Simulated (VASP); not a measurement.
Runs of VASP 6.6.1 on PbS. It takes space group P6_3/mmc (No. 194, hexagonal). The conventional cell has a = 4.997 Å, b = 4.997 Å, c = 5.997 Å, α = 90.00°, β = 90.00°, γ = 120.00°. Within 3.8 Å of Pb (site symmetry -6m2) lie 5 S at 2.89 to 3.00 Å. Within 3.8 Å of S (site symmetry -6m2) lie 5 Pb at 2.89 to 3.00 Å. 

```tsv
level	potentials or basis	k mesh	cutoff (eV)	gap on the mesh (eV)	pressure (GPa)
PBEsol	VASP PAW PBE potentials, release 64 (Pb_d, S)	3 × 3 × 2	500	(b)	-0.7
LDA	VASP PAW LDA potentials, release 64 (Pb_d, S)	6 × 6 × 2	500	(a)	-1.9
r2SCAN	VASP PAW PBE potentials, release 64 (Pb_d, S)	6 × 6 × 2	550	1.72	0.7
PBE	VASP PAW PBE potentials, release 64 (Pb_d, S)	6 × 6 × 2	500	1.39	1.5
r2SCAN	VASP PAW PBE potentials, release 64 (Pb_d, S)	3 × 3 × 2	550	1.72	0.7
```

Alike in all rows: task single point; no spin polarisation; cell as given; smearing gaussian 0.01 eV.

Task: Fill in the values left out.

Result: (a) 1.22; (b) 1.30.

Caveats: all runs use coarse meshes; spin-orbit coupling is left out, which moves the levels of the heavy elements; the PAW data sets were made with another functional, which shifts forces and pressure a little (some runs).

A k mesh can miss the band edges, and the runs leave out spin-orbit coupling on Pb.

Wall time of the runs with 4 atoms in the input: PBEsol single point, 28 s; LDA single point, 60 s; PBE single point, 66 s; r2SCAN single point (2 runs), 2.1 to 5.1 min each. They ran on one MPI rank of Intel Xeon 6975P-C. Launch command: `mpirun -np 1 vasp_std > vasp.out`. The times give a sense of scale, and aren't a controlled comparison. The hosts were shared with other jobs.
